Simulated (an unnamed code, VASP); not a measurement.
## TiO2: VASP beside the unnamed code

INCAR

```
PREC = Accurate ; ENCUT = 520
EDIFF = 1E-8 ; ISMEAR = -1
SIGMA = 0.08 ; LREAL = F
LASPH = T ; NELM = 100
ALGO = Normal ; ISIF = 2
LWAVE = F ; LCHARG = F
GGA = PE ; LEFG = T
NBANDS = 33
```

KPOINTS

```
regular mesh
0
Gamma
  13 13 13
```

File POSCAR:

```
TiO2
1.0
   -1.8797982750      1.8797982750      4.7250728635
    1.8797982750     -1.8797982750      4.7250728635
    1.8797982750      1.8797982750     -4.7250728635
Ti O
2 4
Direct
    0.0000000000      0.0000000000      0.0000000000
    0.7500000000      0.2500000000      0.5000000000
    0.2066000000      0.2066000000      0.0000000000
    0.9566000000      0.4566000000      0.5000000000
    0.5434000000      0.0434000000      0.5000000000
    0.7934000000      0.7934000000      0.0000000000
```

Input for the unnamed code:

```yaml
crystal:
  lattice:
    - [-1.879798275, 1.879798275, 4.7250728635]
    - [1.879798275, -1.879798275, 4.7250728635]
    - [1.879798275, 1.879798275, -4.7250728635]
  atoms:
    - { symbol: Ti, position: [0.0, 0.0, 0.0] }
    - { symbol: Ti, position: [0.75, 0.25, 0.5] }
    - { symbol: O, position: [0.2066, 0.2066, 0.0] }
    - { symbol: O, position: [0.9566, 0.4566, 0.5] }
    - { symbol: O, position: [0.5434, 0.0434, 0.5] }
    - { symbol: O, position: [0.7934, 0.7934, 0.0] }
kpoints:
  mp_grid: { grid: [13, 13, 13] }
scf:
  occupations: { method: fermi_dirac, width: 0.08 }
hamiltonian:
  xc: pbe
  pseudopotentials: { kind: all_electron, datasets: crystal }
output:
  forces: true
  stress: true
  eigenvalues: true
  efg: { contact_densities: true }
```

Change from the starting cell: volume scaled by 0.98, crystal datasets.

Alike in both runs: task electric field gradients; functional PBE; k mesh 13 × 13 × 13; occupations fermi-dirac, width 0.08 eV; no spin polarisation.

```csv
,VASP,unnamed code
version,VASP 6.6.1,unnamed code
potentials or method,"VASP PAW PBE potentials, release 64 (Ti_sv, O), cutoff 520 eV","all-electron PAW with datasets made for the crystal, scalar-relativistic"
```

|  | VASP | unnamed code | unnamed code less VASP |
| --- | --- | --- | --- |
| pressure (GPa) | 11.5 | 10.8 | -0.73 |
| traceless stress, the component that is largest in VASP (GPa) | 3.23 | 3.12 | -0.115 |
| rms of the force components (eV/Å) | 0.237 | 0.226 | -0.0109 |
| size of Vzz on the site where it differs most (V/Å²) | 15.8 | 16.7 | +0.89 |

Atom by atom the forces differ by 0.011 eV/Å (rms over components). The unnamed code ran all-electron here, and VASP with PAW potentials.

Cost of the runs:

- unnamed code: 40 s of wall time on 2 threads of an Intel Xeon 6975P-C (Granite Rapids), started by `dft run input.yaml --threads 2 --pin off --max-ram 6144MiB --backend cpu --events-out ev --progress --plain --runs-dir out`.

Each time is that of a single run on a host shared with other jobs, which can slow it. A time includes anything else that the run computed. The unnamed code was a development build.
